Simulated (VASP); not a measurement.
# Si3C4 (I4/mmm) in VASP: single point with PBE

Aim: the single point of Si3C4 with PBE.

Everything below comes from runs of VASP 6.6.1. Logs are shortened: lines on timing, memory, paths and dates and some standing lists are left out, and cuts for length are marked.

## (1) The cell of the first run

Symmetry: I4/mmm, No. 139, tetragonal system. Conventional cell: a = 2.797 Å, b = 2.797 Å, c = 15.767 Å, α = 90.00°, β = 90.00°, γ = 90.00°. Within 2.8 Å of Si (site symmetry 4/mmm) lie 8 C at 2.12 Å and 4 Si at 2.80 Å. Si (site symmetry 4mm) has 6 C at 1.98 to 2.07 Å within 2.6 Å. C (site symmetry 4mm) has 1 C at 1.52 Å and 5 Si at 2.07 to 2.12 Å within 2.2 Å. Within 2.6 Å of C (site symmetry 4mm) lie 5 Si at 1.98 to 2.07 Å.

The cell was generated, and may not be a known phase.

## (2) Single point, PBE

The input, INCAR:

```
SYSTEM = Si3C4
ALGO = Normal
EDIFF = 1E-6
ENCUT = 600
GGA = PE
GGA_COMPAT = .False.
ISIF = 2
ISMEAR = 0
LASPH = .True.
LCHARG = .True.
LELF = .True.
LREAL = .False.
LVHAR = .True.
LWAVE = .False.
NBANDS = 23
NELM = 120
PREC = Accurate
SIGMA = 0.2
```

The input, KPOINTS:

```
k-points
0
Gamma
  7 7 7
  0 0 0
```

The input, POSCAR:

```
Si3C4
1.0
   -1.3985439716      1.3985439716      7.8833354528
    1.3985439716     -1.3985439716      7.8833354528
    1.3985439716      1.3985439716     -7.8833354528
Si C
3 4
Direct
    0.0000000000      0.0000000000      0.0000000000
    0.3203861463      0.3203861463      0.0000000000
    0.6796138537      0.6796138537      0.0000000000
    0.4517122633      0.4517122633      0.0000000000
    0.5482877367      0.5482877367      0.0000000000
    0.1890064870      0.1890064870      0.0000000000
    0.8109935130      0.8109935130      0.0000000000
```

Potentials or basis: VASP PAW PBE potentials, release 64 (Si, C).

The run is started by

```
> cat potpaw_PBE.64/Si/POTCAR potpaw_PBE.64/C/POTCAR > POTCAR
> mpirun -np 1 vasp_std > vasp.out
```

OUTCAR:

```text
SYSTEM = Si3C4
   EDIFF = 1E-6
   ENCUT = 600
   GGA = PE
   ISIF = 2
   ISMEAR = 0
   LASPH = .True.
   LREAL = .False.
   NELM = 120
   PREC = Accurate

 ion  position               nearest neighbor table
   1  0.000  0.000  0.000-   5 2.12   5 2.12   5 2.12   4 2.12   5 2.12   4 2.12   4 2.12   4 2.12

   2  0.320  0.320  0.000-   7 1.98   7 1.98   7 1.98   7 1.98   4 2.07   6 2.07   3 2.97   3 2.97
                             3 2.97   3 2.97
   3  0.680  0.680  0.000-   6 1.98   6 1.98   6 1.98   6 1.98   5 2.07   7 2.07   2 2.97   2 2.97
                             2 2.97   2 2.97
   4  0.452  0.452  0.000-   5 1.52   2 2.07   1 2.12   1 2.12   1 2.12   1 2.12
   5  0.548  0.548  0.000-   4 1.52   3 2.07   1 2.12   1 2.12   1 2.12   1 2.12
   6  0.189  0.189  0.000-   3 1.98   3 1.98   3 1.98   3 1.98   2 2.07
   7  0.811  0.811  0.000-   2 1.98   2 1.98   2 1.98   2 1.98   3 2.07

  LATTYP: Found a body centered tetragonal cell.
 ALAT       =     2.7970879432
 C/A-ratio  =     5.6368162982

  Lattice vectors:

 A1 = (  -1.3985439716,   1.3985439716,   7.8833354528)
 A2 = (   1.3985439716,  -1.3985439716,   7.8833354528)
 A3 = (   1.3985439716,   1.3985439716,  -7.8833354528)

Analysis of symmetry for initial positions (statically):
=====================================================================
 Subroutine PRICEL returns:
 Original cell was already a primitive cell.

 Routine SETGRP: Setting up the symmetry group for a
 body centered tetragonal supercell.

 Subroutine GETGRP returns: Found 16 space group operations
 (whereof 16 operations were pure point group operations)
 out of a pool of 16 trial point group operations.

The static configuration has the point symmetry D_4h.

Analysis of symmetry for dynamics (positions and initial velocities):
=====================================================================
 Subroutine PRICEL returns:
 Original cell was already a primitive cell.

 Routine SETGRP: Setting up the symmetry group for a
 body centered tetragonal supercell.

 Subroutine GETGRP returns: Found 16 space group operations
 (whereof 16 operations were pure point group operations)
 out of a pool of 16 trial point group operations.

The dynamic configuration has the point symmetry D_4h.

 Subroutine INISYM returns: Found 16 space group operations
 (whereof 16 operations are pure point group operations),
 and found     1 'primitive' translations

----------------------------------------------------------------------------------------

                                     Primitive cell

  volume of cell :      61.6769

  direct lattice vectors                    reciprocal lattice vectors
    -1.398543972  1.398543972  7.883335453     0.000000000  0.357514680  0.063424930
     1.398543972 -1.398543972  7.883335453     0.357514680  0.000000000  0.063424930
     1.398543972  1.398543972 -7.883335453     0.357514680  0.357514680  0.000000000

  length of vectors
     8.127658232  8.127658232  8.127658232     0.363097050  0.363097050  0.505602109

  position of ions in fractional coordinates (direct lattice)
     0.000000000  0.000000000  0.000000000
     0.320386146  0.320386146  0.000000000
     0.679613854  0.679613854  0.000000000
     0.451712263  0.451712263  0.000000000
     0.548287737  0.548287737  0.000000000
     0.189006487  0.189006487  0.000000000
     0.810993513  0.810993513  0.000000000

  ion indices of the primitive-cell ions
   primitive index   ion index
                 1           1
                 2           2
                 3           3
                 4           4
                 5           5
                 6           6
                 7           7

----------------------------------------------------------------------------------------

 KPOINTS: k-points

Automatic generation of k-mesh.
 Grid dimensions read from file:
 generate k-points for:    7    7    7

 Generating k-lattice:

  Cartesian coordinates                     Fractional coordinates (reciprocal lattice)
     0.000000000  0.051073526  0.009060704     0.142857143  0.000000000 -0.000000000
     0.051073526  0.000000000  0.009060704     0.000000000  0.142857143 -0.000000000
     0.051073526  0.051073526  0.000000000     0.000000000  0.000000000  0.142857143

  Length of vectors
     0.051871007  0.051871007  0.072228873

  Shift w.r.t. Gamma in fractional coordinates (k-lattice)
     0.000000000  0.000000000  0.000000000

 Subroutine IBZKPT returns following result:
 ===========================================

 Found     40 irreducible k-points:

 Following reciprocal coordinates:
            Coordinates               Weight
  0.000000  0.000000  0.000000      1.000000
  0.142857 -0.000000  0.000000      8.000000
  0.285714 -0.000000  0.000000      8.000000
  0.428571 -0.000000  0.000000      8.000000
  0.142857  0.142857  0.000000      8.000000
  0.285714  0.142857  0.000000     16.000000
[... 16 lines left out ...]
 -0.142857  0.285714  0.142857      8.000000
 -0.428571  0.428571  0.142857      8.000000
 [... further k-points ...]
   k-points           NKPTS =     40   k-points in BZ     NKDIM =     40   number of bands    NBANDS=     23
   number of dos      NEDOS =    301   number of ions     NIONS =      7
   total plane-waves  NPLWV = 343000
   dimension x,y,z NGX =    70 NGY =   70 NGZ =   70
   dimension x,y,z NGXF=   140 NGYF=  140 NGZF=  140
   ions per type =               3   4
   NGX,Y,Z   is equivalent  to a cutoff of  14.32, 14.32, 14.32 a.u.
   NGXF,Y,Z  is equivalent  to a cutoff of  28.64, 28.64, 28.64 a.u.
 SYSTEM =  Si3C4
   PREC   = accura    normal or accurate (medium, high low for compatibility)
   ISTART =      0    job   : 0-new  1-cont  2-samecut
   ICHARG =      2    charge: 1-file 2-atom 10-const
   ISPIN  =      1    spin polarized calculation?
   LNONCOLLINEAR =      F non collinear calculations
   LSORBIT =      F    spin-orbit coupling
   LASPH  =      T    aspherical Exc in radial PAW
   ENCUT  =  600.0 eV  44.10 Ry    6.64 a.u.  16.23 16.23 16.23*2*pi/ulx,y,z
   NELM   =    120;   NELMIN=  2; NELMDL= -5     # of ELM steps
   EDIFF  = 0.1E-05   stopping-criterion for ELM
   LREAL  =      F    real-space projection
   EDIFFG = 0.1E-04   stopping-criterion for IOM
   NSW    =      0    number of steps for IOM
   IBRION =     -1    ionic relax: 0-MD 1-quasi-New 2-CG
   NFREE  =      0    steps in history (QN), initial steepest desc. (CG)
   ISIF   =      2    stress and relaxation
   ISYM   =      2    0-nonsym 1-usesym 2-fastsym
   POTIM  = 0.5000    time-step for ionic-motion
   TEBEG  =    0.0;   TEEND  =   0.0 temperature during run
   PSTRESS=    0.0 pullay stress
   NELECT =      28.0000    total number of electrons
   NUPDOWN=      -1.0000    fix difference up-down
   EMIN   =  10.00;   EMAX   =-10.00  energy-range for DOS
   EFERMI =   0.00;   METHOD = LEGACY
   ISMEAR =     0;   SIGMA  =   0.20  broadening in eV -4-tet -1-fermi 0-gaus
   EFERMI_NEDOS =   21; number of points for ismear=-14 and -15
   IALGO  =     38    algorithm
   IMIX   =      4    mixing-type and parameters
     AMIX     =   0.40;   BMIX     =  1.00
     AMIX_MAG =   1.60;   BMIX_MAG =  1.00
  volume/ion in A,a.u.               =       8.81        59.46
  Fermi-wavevector in a.u.,A,eV,Ry     =   1.258211  2.377674 21.539309  1.583095
  Thomas-Fermi vector in A             =   2.391832
   LORBIT       =      0    0 simple, 1 ext, 2 COOP (PROOUT), +10 PAW based schemes
   GGA     = PE    functional components
   LHFCALC =     F    Hartree Fock is set to
   AEXX    =    0.0000 exact exchange contribution
   IVDW    =     0    specifies the selected vdW correction
   LEPSILON=     F    determine dielectric tensor
   LRPA    =     F    only Hartree local field effects (RPA)
 non-spin polarized calculation
 Gauss-broadening in eV      SIGMA  =   0.20
  energy-cutoff  :      600.00
  volume of cell :       61.68
 maximum number of plane-waves:      2082
 NGX is ok and might be reduce to    70
   NGX = 33   NGY = 33   NGZ = 33

 number of electron      28.0000000 magnetization

 Free energy of the ion-electron system (eV)
  ---------------------------------------------------
  ext. energy  EPLUGINS =         0.00000000
  ---------------------------------------------------
  free energy    TOTEN  =       -45.57524995 eV

  energy without entropy =      -45.53844664  energy(sigma->0) =      -45.55684829

 E-fermi :  10.4199     XC(G=0): -12.2247

 val. band max:       10.4111997373   @ k =  -0.1429  -0.4286   0.1429
 cond. band min:      10.4210391488   @ k =  -0.1429  -0.4286   0.1429
 fundamental gap:      0.0098394115
 Fermi energy:        10.4199106761

 k-point     1 :       0.0000    0.0000    0.0000
  band No.  band energies     occupation
      1      -8.8130      2.00000
      2      -6.3562      2.00000
      3      -3.9370      2.00000
      4       0.4534      2.00000
      5       1.9068      2.00000
      6       5.9389      2.00000
[... 15 lines left out ...]
     22      17.8657      0.00000
     23      19.5996      0.00000

 k-point     2 :       0.1429   -0.0000    0.0000
  band No.  band energies     occupation
      1      -8.5172      2.00000
      2      -6.0303      2.00000
      3      -3.5814      2.00000
      4       0.5476      2.00000
      5       2.2332      2.00000
      6       3.9081      2.00000
[... 15 lines left out ...]
     22      19.1904      0.00000
     23      19.3724      0.00000

 k-point     3 :       0.2857   -0.0000    0.0000
  band No.  band energies     occupation
      1      -7.6906      2.00000
      2      -5.0600      2.00000
      3      -2.5551      2.00000
      4       0.5159      2.00000
      5       0.8491      2.00000
      6       2.3338      2.00000
[... 15 lines left out ...]
     22      18.5718      0.00000
     23      19.0146      0.00000

 k-point     4 :       0.4286   -0.0000    0.0000
  band No.  band energies     occupation
      1      -6.6862      2.00000
      2      -3.4938      2.00000
      3      -1.8302      2.00000
      4      -1.1315      2.00000
      5      -0.4850      2.00000
      6       1.4505      2.00000
[... 15 lines left out ...]
     22      18.1746      0.00000
     23      18.4524      0.00000

 k-point     5 :       0.1429    0.1429    0.0000
  band No.  band energies     occupation
      1      -8.2231      2.00000
      2      -5.7225      2.00000
      3      -3.1778      2.00000
      4       0.5140      2.00000
      5       2.6529      2.00000
      6       4.0261      2.00000
[... 15 lines left out ...]
     22      18.7307      0.00000
     23      19.3499      0.00000

 k-point     6 :       0.2857    0.1429    0.0000
  band No.  band energies     occupation
      1      -7.4089      2.00000
      2      -4.7616      2.00000
      3      -2.1369      2.00000
      4       0.6456      2.00000
      5       1.1199      2.00000
      6       2.4243      2.00000
[... 15 lines left out ...]
     22      18.9948      0.00000
     23      19.2736      0.00000

 k-point     7 :       0.4286    0.1429    0.0000
  band No.  band energies     occupation
      1      -6.4297      2.00000
      2      -3.1856      2.00000
      3      -1.5911      2.00000
      4      -0.7380      2.00000
      5      -0.0009      2.00000
      6       1.4580      2.00000
[... 353 lines left out ...]
     22      17.8193      0.00000
     23      20.0940      0.00000

 k-point    21 :       0.4286    0.2857    0.1429
  band No.  band energies     occupation
      1      -4.9449      2.00000
      2      -0.7191      2.00000
      3       0.4928      2.00000
      4       0.8847      2.00000
      5       0.9089      2.00000
      6       1.9233      2.00000
[... 15 lines left out ...]
     22      17.6849      0.00000
     23      19.3110      0.00000

 k-point    22 :      -0.2857    0.2857    0.1429
  band No.  band energies     occupation
      1      -6.4337      2.00000
      2      -3.1430      2.00000
      3      -1.3045      2.00000
      4      -1.0794      2.00000
      5      -0.4000      2.00000
      6       2.2796      2.00000
[... 15 lines left out ...]
     22      17.9666      0.00000
     23      19.7983      0.00000

 k-point    23 :      -0.1429    0.2857    0.1429
  band No.  band energies     occupation
      1      -6.6887      2.00000
      2      -3.4684      2.00000
      3      -1.6539      2.00000
      4      -1.3388      2.00000
      5      -0.6956      2.00000
      6       1.9194      2.00000
[... 15 lines left out ...]
     22      17.6706      0.00000
     23      18.5001      0.00000

 k-point    24 :      -0.4286    0.4286    0.1429
  band No.  band energies     occupation
      1      -5.7317      2.00000
      2      -2.2473      2.00000
      3      -0.7888      2.00000
      4       0.2222      2.00000
      5       1.4215      2.00000
      6       1.5198      2.00000
[... 15 lines left out ...]
     22      18.1371      0.00000
     23      20.2675      0.00000

 [... further k-points ...]

------------------------ aborting loop because EDIFF is reached ----------------------------------------

  FORCE on cell =-STRESS in cart. coord.  units (eV):
  Direction    XX          YY          ZZ          XY          YZ          ZX
  --------------------------------------------------------------------------------------
  -------------------------------------------------------------------------------------
  Total       -0.0911984     -0.0911984     -0.0570415      0.0000000      0.0000000      0.0000000
  in kB       -2.3690580     -2.3690580     -1.4817649      0.0000000      0.0000000      0.0000000
  external PRESSURE =      -2.0732936 kB  Pullay stress =       0.0000000 kB

 VOLUME and BASIS-vectors are now :
 -----------------------------------------------------------------------------
  energy-cutoff  :      600.00
  volume of cell :       61.68
      direct lattice vectors                 reciprocal lattice vectors
    -1.398543972  1.398543972  7.883335453     0.000000000  0.357514680  0.063424930
     1.398543972 -1.398543972  7.883335453     0.357514680  0.000000000  0.063424930
     1.398543972  1.398543972 -7.883335453     0.357514680  0.357514680  0.000000000

 POSITION                                       TOTAL-FORCE (eV/Angst)
 -----------------------------------------------------------------------------------
      0.00000      0.00000      0.00000        -0.000000     -0.000000     -0.000000
      0.00000      0.00000      5.05142        -0.000000     -0.000000      0.022852
      0.00000      0.00000     10.71525         0.000000      0.000000     -0.022852
      0.00000      0.00000      7.12200         0.000000      0.000000     -0.070299
      0.00000      0.00000      8.64467        -0.000000     -0.000000      0.070299
      0.00000      0.00000      2.98000        -0.000000     -0.000000      0.002151
      0.00000      0.00000     12.78667        -0.000000     -0.000000     -0.002151
 -----------------------------------------------------------------------------------
    total drift:                               -0.000000     -0.000000      0.000000

  FREE ENERGIE OF THE ION-ELECTRON SYSTEM (eV)
  ---------------------------------------------------
  free  energy   TOTEN  =       -45.5752499459 eV

  energy  without entropy=      -45.5384466409  energy(sigma->0) =      -45.55684829
```

It took 8.5 min on 1 thread of Intel Xeon 8481C, shared host; peak memory 0.64 GiB.

What came out:

| Quantity | Value |
| --- | --- |
| Free energy | -45.5752 eV |
| Pressure | -0.2 GPa |
| Largest force | 0.070 eV/Å |
| Band gap on the k mesh | zero (bands 14 and 15 overlap by 3.26 eV) |

Forces on the atoms (eV/Å):
```
Si   0.000  0.000  0.000
Si   0.000  0.000  0.023
Si   0.000  0.000 -0.023
C    0.000  0.000 -0.070
C    0.000  0.000  0.070
C    0.000  0.000  0.002
C    0.000  0.000 -0.002
```
